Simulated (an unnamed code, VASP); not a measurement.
## Zn2SnN2 in VASP and in the unnamed code

```xyz
5
Lattice="3.2451 0.0000 0.0000 -1.6225 2.8103 0.0000 0.0000 0.0000 8.0511" Properties=species:S:1:pos:R:3 pbc="T T T"
Zn    1.6225    0.9368    2.3761
Zn    1.6225    0.9368    5.6749
Sn    0.0000    0.0000    0.0000
N     0.0000    1.8735    4.6792
N     0.0000    1.8735    3.3719
```

Alike in both runs: functional PBE; k mesh 6 × 6 × 4; occupations gaussian, width 0.1 eV; no spin polarisation.

The unnamed code relaxed the structure, and its values are those at the end. VASP's run is a single point on that final structure, the one shown.

```csv
,VASP,unnamed code
version,VASP 6.6.1,unnamed code
potentials or method,"VASP PAW PBE potentials, release 64 (Zn, Sn_d, N_h)","scalar-relativistic, plane waves, PAW"
plane-wave cutoff (eV),1330,420
valence electrons in the cell,48,48
```

```csv
,VASP,unnamed code,unnamed code less VASP
gap on the k mesh at the Fermi level (eV),none,none,-
pressure (GPa),0.4,0.2,-0.22
rms of the force components (eV/Å),0.013,0.012,-0.0010
```

A gap of «none» marks a metal or a gap that the smearing closes. With one functional, cell and mesh, what is left measures potentials, basis and numerics.

The k mesh is coarse, so the values compare programs but aren't converged.

Cost of the runs:

|  | VASP | unnamed code |
| --- | --- | --- |
| wall time | not given | 100 s |
| run on | 1 core | 1 thread |
| processor | AMD EPYC 9R45 (Zen 5) | Intel Xeon Platinum 8259CL (Skylake/Cascade Lake) |
| launch command | `mpirun -np 1 vasp_std > vasp.out` | `dft run input.yaml --threads 1 --pin off --max-ram 2560MiB --backend cpu --events-out ev --progress --plain --runs-dir out` |

Each run was timed once on a shared host, so it is rough. The unnamed code's time covers its whole relaxation, of 16 steps. The unnamed code was a development build.
